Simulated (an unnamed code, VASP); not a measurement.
**C: VASP beside the unnamed code**

```
C
1.0
     0.00000    2.16218    3.44260
     1.24900    0.00000    3.44260
     1.24900    2.16218    0.00000
C
2
Direct
  0.15791 0.84209 0.15791
  0.84209 0.15791 0.84209
```

Alike in both runs: task single point; functional PBE; dispersion D3(BJ); k mesh 16 × 16 × 16; occupations gaussian, width 0.03 eV; no spin polarisation.

|  | VASP | unnamed code |
| --- | --- | --- |
| version | VASP 6.6.1 | unnamed code |
| potentials or method | VASP PAW PBE potentials, release 64 (C) | scalar-relativistic, plane waves, PAW |
| plane-wave cutoff (eV) | 520 | 520 |
| valence electrons in the cell | 8 | 8 |

```csv
,VASP,unnamed code,unnamed code less VASP
gap on the k mesh at the Fermi level (eV),none,none,-
pressure (GPa),-7.6,-8.0,-0.37
"traceless stress, the component that is largest in VASP (GPa)",-9.85,-9.94,-0.095
rms of the force components (eV/Å),2.318,2.311,-0.0063
```

Atom by atom the forces differ by 0.006 eV/Å (rms over components). A gap of «none» marks a metal or a gap that the smearing closes.

Cost of the runs:

|  | VASP | unnamed code |
| --- | --- | --- |
| wall time | not given | 3.3 s |
| run on | 1 core | 1 thread |
| processor | Intel Xeon 6975P-C (Granite Rapids) | AMD EPYC 9R45 (Zen 5) |
| launch command | `mpirun -np 1 vasp_std > vasp.out` | `dft run input.yaml --threads 1 --pin off --max-ram 2048MiB --backend cpu --events-out ev --progress --plain --runs-dir out` |

Each time is that of a single run on a shared host, so it is rough. A time includes anything else that the run computed. The unnamed code was a development build. These times show the scale of the cost.
